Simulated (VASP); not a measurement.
# CdS (F-43m) in VASP: phonons with r2SCAN

Aim: the phonons of CdS with r2SCAN.

Program: VASP 6.6.1. These are calculated values, not measurements. Logs are shortened: lines on timing, memory, paths and dates and some standing lists are left out, and cuts for length are marked.

## (1) The cell of the first run

Symmetry: F-43m, No. 216, cubic system. The conventional cell has a = 5.948 Å, b = 5.948 Å, c = 5.948 Å, α = 90.00°, β = 90.00°, γ = 90.00°. Within 3.4 Å of Cd (site symmetry -43m) lie 4 S at 2.58 Å. S (site symmetry -43m) has 4 Cd at 2.58 Å within 3.4 Å.

## (2) Phonons, r2SCAN

INCAR reads:

```
ALGO = Normal
EDIFF = 1E-8
ENCUT = 520
IBRION = 6
ISIF = 2
ISMEAR = 0
LASPH = T
LCHARG = T
LMIXTAU = T
LREAL = F
LWAVE = F
METAGGA = R2SCAN
NELM = 60
NFREE = 2
NSW = 1
POTIM = 0.015
PREC = Accurate
SIGMA = 0.01
```

KPOINTS reads:

```
k-points
0
Gamma
  8 8 8
```

POSCAR reads:

```
CdS
1.0
    2.9739466268      2.9739466268      0.0000000000
   -2.9739466268      2.9739466268      0.0000000000
    0.0000000000      2.9739466268      2.9739466268
Cd S
1 1
Direct
    0.0000000000      0.0000000000      0.0000000000
    0.7500000000      0.2500000000      0.5000000000
```

Potentials or basis: VASP PAW PBE potentials, release 64 (Cd, S).

On the command line:

```bash
$ cat potpaw_PBE.64/Cd/POTCAR potpaw_PBE.64/S/POTCAR > POTCAR
$ mpirun -np 1 vasp_std > vasp.out
```

OUTCAR:

```text
EDIFF = 1E-8
   ENCUT = 520
   IBRION = 6
   ISIF = 2
   ISMEAR = 0
   LASPH = T
   LREAL = F
   METAGGA = R2SCAN
   NELM = 60
   NFREE = 2
   NSW = 1
   POTIM = 0.015
   PREC = Accurate

 ion  position               nearest neighbor table
   1  0.000  0.000  0.000-   2 2.58   2 2.58   2 2.58   2 2.58
   2  0.750  0.250  0.500-   1 2.58   1 2.58   1 2.58   1 2.58

  LATTYP: Found a face centered cubic cell.
 ALAT       =     5.9478932536

  Lattice vectors:

 A1 = (   0.0000000000,   2.9739466268,   2.9739466268)
 A2 = (   2.9739466268,   0.0000000000,   2.9739466268)
 A3 = (   2.9739466268,   2.9739466268,   0.0000000000)

Analysis of symmetry for initial positions (statically):
=====================================================================
 Subroutine PRICEL returns:
 Original cell was already a primitive cell.

 Routine SETGRP: Setting up the symmetry group for a
 face centered cubic supercell.

 Subroutine GETGRP returns: Found 24 space group operations
 (whereof 24 operations were pure point group operations)
 out of a pool of 48 trial point group operations.

The static configuration has the point symmetry T_d .

Analysis of symmetry for dynamics (positions and initial velocities):
=====================================================================
 Subroutine PRICEL returns:
 Original cell was already a primitive cell.

 Routine SETGRP: Setting up the symmetry group for a
 face centered cubic supercell.

 Subroutine GETGRP returns: Found 24 space group operations
 (whereof 24 operations were pure point group operations)
 out of a pool of 48 trial point group operations.

The dynamic configuration has the point symmetry T_d .

 Subroutine INISYM returns: Found 24 space group operations
 (whereof 24 operations are pure point group operations),
 and found     1 'primitive' translations

----------------------------------------------------------------------------------------

                                     Primitive cell

  volume of cell :      52.6053

  direct lattice vectors                    reciprocal lattice vectors
     2.973946627  2.973946627  0.000000000     0.168126756  0.168126756 -0.168126756
    -2.973946627  2.973946627  0.000000000    -0.168126756  0.168126756 -0.168126756
     0.000000000  2.973946627  2.973946627     0.000000000  0.000000000  0.336253513

  length of vectors
     4.205795653  4.205795653  4.205795653     0.291204084  0.291204084  0.336253513

  position of ions in fractional coordinates (direct lattice)
     0.000000000  0.000000000  0.000000000
     0.750000000  0.250000000  0.500000000

  ion indices of the primitive-cell ions
   primitive index   ion index
                 1           1
                 2           2

----------------------------------------------------------------------------------------

 KPOINTS: k-points

Automatic generation of k-mesh.
 Grid dimensions read from file:
 generate k-points for:    8    8    8

 Generating k-lattice:

  Cartesian coordinates                     Fractional coordinates (reciprocal lattice)
     0.021015845  0.021015845 -0.021015845     0.125000000  0.000000000  0.000000000
    -0.021015845  0.021015845 -0.021015845     0.000000000  0.125000000  0.000000000
     0.000000000  0.000000000  0.042031689     0.000000000  0.000000000  0.125000000

  Length of vectors
     0.036400511  0.036400511  0.042031689

  Shift w.r.t. Gamma in fractional coordinates (k-lattice)
     0.000000000  0.000000000  0.000000000

 Subroutine IBZKPT returns following result:
 ===========================================

 Found     29 irreducible k-points:

 Following reciprocal coordinates:
            Coordinates               Weight
  0.000000  0.000000  0.000000      1.000000
  0.125000  0.000000  0.000000      8.000000
  0.250000  0.000000  0.000000      8.000000
  0.375000  0.000000  0.000000      8.000000
  0.500000  0.000000  0.000000      4.000000
  0.125000  0.125000  0.000000     12.000000
[... 16 lines left out ...]
  0.375000  0.250000  0.125000     48.000000
  0.500000  0.250000  0.125000     24.000000
 [... further k-points ...]
   k-points           NKPTS =     29   k-points in BZ     NKDIM =     29   number of bands    NBANDS=     13
   number of dos      NEDOS =    301   number of ions     NIONS =      2
   total plane-waves  NPLWV =  32768
   dimension x,y,z NGX =    32 NGY =   32 NGZ =   32
   dimension x,y,z NGXF=    64 NGYF=   64 NGZF=   64
   ions per type =               1   1
   NGX,Y,Z   is equivalent  to a cutoff of  12.65, 12.65, 12.65 a.u.
   NGXF,Y,Z  is equivalent  to a cutoff of  25.30, 25.30, 25.30 a.u.
 SYSTEM =  unknown system
   PREC   = accura    normal or accurate (medium, high low for compatibility)
   ISTART =      0    job   : 0-new  1-cont  2-samecut
   ICHARG =      2    charge: 1-file 2-atom 10-const
   ISPIN  =      1    spin polarized calculation?
   LNONCOLLINEAR =      F non collinear calculations
   LSORBIT =      F    spin-orbit coupling
   LASPH  =      T    aspherical Exc in radial PAW
   ENCUT  =  520.0 eV  38.22 Ry    6.18 a.u.   7.82  7.82  7.82*2*pi/ulx,y,z
   NELM   =     60;   NELMIN=  2; NELMDL= -5     # of ELM steps
   EDIFF  = 0.1E-07   stopping-criterion for ELM
   LREAL  =      F    real-space projection
   EDIFFG = 0.1E-06   stopping-criterion for IOM
   NSW    =     61    number of steps for IOM
   IBRION =      6    ionic relax: 0-MD 1-quasi-New 2-CG
   NFREE  =      2    steps in history (QN), initial steepest desc. (CG)
   ISIF   =      2    stress and relaxation
   ISYM   =      2    0-nonsym 1-usesym 2-fastsym
   POTIM  = 0.0150    time-step for ionic-motion
   TEBEG  =    0.0;   TEEND  =   0.0 temperature during run
   PSTRESS=    0.0 pullay stress
   NELECT =      18.0000    total number of electrons
   NUPDOWN=      -1.0000    fix difference up-down
   EMIN   =  10.00;   EMAX   =-10.00  energy-range for DOS
   EFERMI =   0.00;   METHOD = LEGACY
   ISMEAR =     0;   SIGMA  =   0.01  broadening in eV -4-tet -1-fermi 0-gaus
   EFERMI_NEDOS =   21; number of points for ismear=-14 and -15
   IALGO  =     38    algorithm
   IMIX   =      4    mixing-type and parameters
     AMIX     =   0.40;   BMIX     =  1.00
     AMIX_MAG =   1.60;   BMIX_MAG =  1.00
  volume/ion in A,a.u.               =      26.30       177.50
  Fermi-wavevector in a.u.,A,eV,Ry     =   1.145045  2.163821 17.838975  1.311128
  Thomas-Fermi vector in A             =   2.281735
   LORBIT       =      0    0 simple, 1 ext, 2 COOP (PROOUT), +10 PAW based schemes
   METAGGA = R2SCAN    functional components
   LHFCALC =     F    Hartree Fock is set to
   AEXX    =    0.0000 exact exchange contribution
   IVDW    =     0    specifies the selected vdW correction
   LEPSILON=     F    determine dielectric tensor
   LRPA    =     F    only Hartree local field effects (RPA)
 finite differences with symmetry
 non-spin polarized calculation
 Gauss-broadening in eV      SIGMA  =   0.01
  energy-cutoff  :      520.00
  volume of cell :       52.61
 maximum number of plane-waves:      1428
   NGX = 15   NGY = 15   NGZ = 15

--------------------------------------- Ionic step        1  -------------------------------------------

 number of electron      17.9999999 magnetization

 Free energy of the ion-electron system (eV)
  ---------------------------------------------------
  ext. energy  EPLUGINS =         0.00000000
  ---------------------------------------------------
  free energy    TOTEN  =       -29.67763831 eV

  energy without entropy =      -29.67763831  energy(sigma->0) =      -29.67763831

------------------------ aborting loop because EDIFF is reached ----------------------------------------

  FORCE on cell =-STRESS in cart. coord.  units (eV):
  Direction    XX          YY          ZZ          XY          YZ          ZX
  --------------------------------------------------------------------------------------
  -------------------------------------------------------------------------------------
  Total       -0.5676251     -0.5676251     -0.5676251      0.0000000      0.0000000      0.0000000
  in kB      -17.2879180    -17.2879180    -17.2879180      0.0000000      0.0000000      0.0000000
  external PRESSURE =     -17.2879180 kB  Pullay stress =       0.0000000 kB
[... 129 lines left out ...]
  energy  without entropy=      -29.6771564952  energy(sigma->0) =      -29.67715650

--------------------------------------- Ionic step        5  -------------------------------------------

 number of electron      17.9999999 magnetization

 Free energy of the ion-electron system (eV)
  ---------------------------------------------------
  ext. energy  EPLUGINS =         0.00000000
  ---------------------------------------------------
  free energy    TOTEN  =       -29.67715662 eV

  energy without entropy =      -29.67715662  energy(sigma->0) =      -29.67715662

 E-fermi :   0.6107     XC(G=0):  -9.4470

 val. band max:        0.5702569216   @ k =   0.0000   0.0000   0.0000
 cond. band min:       2.0198820440   @ k =   0.0000   0.0000   0.0000
 fundamental gap:      1.4496251224
 Fermi energy:         0.6107358157

 k-point     1 :       0.0000    0.0000    0.0000
  band No.  band energies     occupation
      1     -11.9581      2.00000
      2      -7.2201      2.00000
      3      -7.2109      2.00000
      4      -7.2019      2.00000
      5      -6.7787      2.00000
      6      -6.7786      2.00000
      7       0.5593      2.00000
      8       0.5653      2.00000
      9       0.5703      2.00000
     10       2.0199      0.00000
     11       7.6405      0.00000
     12       7.6446      0.00000
     13       7.6497      0.00000
[... 353 lines left out ...]
 k-point    24 :       0.5000    0.2500    0.1250
  band No.  band energies     occupation
      1     -11.5237      2.00000
      2      -7.0563      2.00000
      3      -7.0233      2.00000
      4      -6.7991      2.00000
      5      -6.7554      2.00000
      6      -6.3439      2.00000
      7      -3.2882      2.00000
      8      -1.2258      2.00000
      9      -0.5443      2.00000
     10       5.2628      0.00000
     11       6.7441      0.00000
     12       8.1799      0.00000
     13       9.3181      0.00000

 [... further k-points ...]

------------------------ aborting loop because EDIFF is reached ----------------------------------------

  FORCE on cell =-STRESS in cart. coord.  units (eV):
  Direction    XX          YY          ZZ          XY          YZ          ZX
  --------------------------------------------------------------------------------------
  -------------------------------------------------------------------------------------
  Total       -0.5672802     -0.5654933     -0.5654933      0.0000000     -0.0776398     -0.0000000
  in kB      -17.2774126    -17.2229900    -17.2229900      0.0000000     -2.3646436     -0.0000000
  external PRESSURE =     -17.2411309 kB  Pullay stress =       0.0000000 kB
[... 17 lines left out ...]
  FREE ENERGIE OF THE ION-ELECTRON SYSTEM (eV)
  ---------------------------------------------------
  free  energy   TOTEN  =       -29.6771566208 eV

  energy  without entropy=      -29.6771566208  energy(sigma->0) =      -29.67715662

 INTERNAL STRAIN TENSORS FROM DISPLACED ATOMS
 ============================================

 INTERNAL STRAIN TENSOR FOR ION    1 for displacements in x,y,z  (eV/Angst):
          X           Y           Z          XY          YZ          ZX
  --------------------------------------------------------------------------------
  x    -0.00000     0.00000     0.00000     0.00000    -5.18907     0.00000
  y     0.00000    -0.00000     0.00000     0.00000     0.00000    -5.18907
  z     0.00000     0.00000    -0.00000    -5.18907     0.00000     0.00000

 INTERNAL STRAIN TENSOR FOR ION    2 for displacements in x,y,z  (eV/Angst):
          X           Y           Z          XY          YZ          ZX
  --------------------------------------------------------------------------------
  x    -0.00000     0.00000     0.00000    -0.00000     5.17547    -0.00000
  y     0.00000    -0.00000     0.00000    -0.00000     0.00000     5.17547
  z     0.00000     0.00000    -0.00000     5.17547    -0.00000     0.00000

 Eigenvectors and eigenvalues of the dynamical matrix
 ----------------------------------------------------

   1 f  =    6.462975 THz    40.608073 2PiTHz  215.581657 cm-1    26.728707 meV
             X         Y         Z           dx          dy          dz
      0.000000  0.000000  0.000000    -0.471438    0.000000    0.000000
      1.486973  4.460920  1.486973     0.881899    0.000000    0.000000

   2 f  =    6.462975 THz    40.608073 2PiTHz  215.581657 cm-1    26.728707 meV
             X         Y         Z           dx          dy          dz
      0.000000  0.000000  0.000000     0.000000    0.471438    0.000000
      1.486973  4.460920  1.486973     0.000000   -0.881899    0.000000
[... 11 lines left out ...]
   5 f/i=    0.002396 THz     0.015056 2PiTHz    0.079931 cm-1     0.009910 meV
             X         Y         Z           dx          dy          dz
      0.000000  0.000000  0.000000     0.000000    0.000000    0.881899
      1.486973  4.460920  1.486973     0.000000    0.000000    0.471438

   6 f/i=    0.002396 THz     0.015056 2PiTHz    0.079931 cm-1     0.009910 meV
             X         Y         Z           dx          dy          dz
      0.000000  0.000000  0.000000    -0.881899    0.000000    0.000000
      1.486973  4.460920  1.486973    -0.471438    0.000000    0.000000

 ELASTIC MODULI CONTR FROM IONIC RELAXATION (kBar)
 Direction    XX          YY          ZZ          XY          YZ          ZX
 --------------------------------------------------------------------------------
 XX          -0.0000     -0.0000      0.0000      0.0000     -0.0000     -0.0000
 YY          -0.0000     -0.0000     -0.0000      0.0000     -0.0000     -0.0000
 ZZ           0.0000     -0.0000     -0.0000     -0.0000      0.0000     -0.0000
 XY           0.0000      0.0000     -0.0000   -191.7286      0.0000      0.0000
 YZ          -0.0000     -0.0000      0.0000      0.0000   -191.7286     -0.0000
 ZX          -0.0000     -0.0000     -0.0000      0.0000     -0.0000   -191.7286
 --------------------------------------------------------------------------------
```

Wall time 11 min (1 thread of Intel Xeon Platinum 8259CL at 2.50GHz (Skylake/Cascade Lake), shared host); peak memory 0.27 GiB.

Results:

| Property | Result |
| --- | --- |
| Highest phonon frequency at Γ, LO-TO splitting left out | 216 cm⁻¹ |

Phonon frequencies in cm⁻¹ (negative: imaginary):
| q point | frequencies |
| --- | --- |
| (0.000, 0.000, 0.000) | 0 0 0 216 216 216 |

Caveat: the cell stands under pressure or tension, which shifts response properties; the PAW data sets were made with another functional, which shifts forces and pressure a little.
